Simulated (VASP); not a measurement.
Set up this calculation in VASP 6.6.1, as the native input.

```
Task                   : relaxation of cell and atoms
Functional             : PBE
Potentials or basis    : VASP PAW PBE potentials, release 64 (Ir, Cl)
Cutoff                 : 500 eV
k mesh                 : 4 × 4 × 4
Occupations            : gaussian, width 0.1 eV
Spin                   : no spin polarisation
Dipole correction      : no
Further INCAR settings : ALGO = Normal; EDIFF = 1e-07; IBRION = 2; EDIFFG = -0.04; NSW = 90; ISIF = 3
```

The structure of Ir3Cl lies in POSCAR:

```
Ir3Cl
1.0
    4.0133443630      0.0000000000      0.0000000000
    0.0000000000      4.0133443630      0.0000000000
    0.0000000000      0.0000000000      4.0133443630
Ir Cl
3 1
Direct
    0.0000000000      0.5000000000      0.5000000000
    0.5000000000      0.0000000000      0.5000000000
    0.5000000000      0.5000000000      0.0000000000
    0.0000000000      0.0000000000      0.0000000000
```

The input as run:

INCAR

```
ALGO = Normal
EDIFF = 1E-7
EDIFFG = -0.04
ENCUT = 500
GGA = PE
GGA_COMPAT = False
IBRION = 2
ISIF = 3
ISMEAR = 0
LASPH = True
LCHARG = False
LREAL = False
LWAVE = False
NELM = 120
NELMIN = 4
NSW = 90
PREC = Accurate
SIGMA = 0.1
```

KPOINTS

```
k-points
0
Gamma
  4 4 4
```

Potentials or basis: VASP PAW PBE potentials, release 64 (Ir, Cl).

Run with:

```sh
$ cat potpaw_PBE.64/Ir/POTCAR potpaw_PBE.64/Cl/POTCAR > POTCAR
$ mpirun -np 1 vasp_std > vasp.out
```

Results of the run:

```yaml
Relaxed_volume: 15.28 Å³/atom
Relaxed_cell: a = 3.939 Å, b = 3.939 Å, c = 3.939 Å, α = 90.00°, β = 90.00°, γ = 90.00°
Space_group_after_relaxing_to_0.1_Å: Pm-3m (No. 221)
Energy_gained_by_relaxing: 30.9 meV/atom
Ionic_steps: 3
Pressure_after_relaxing: -0.3 GPa
Band_gap_on_the_k_mesh: zero (bands 17 and 18 overlap by 1.29 eV)
```

Caveat: the k points lie up to 0.40 Å⁻¹ apart in the final cell, too coarse for converged energies and pressures of a metal; spin-orbit coupling is left out, which moves the levels of the heavy elements.

Run time: 43 s on 1 thread of Intel(R) Xeon(R) Processor (Emerald Rapids) (shared host), peak memory 0.18 GiB.
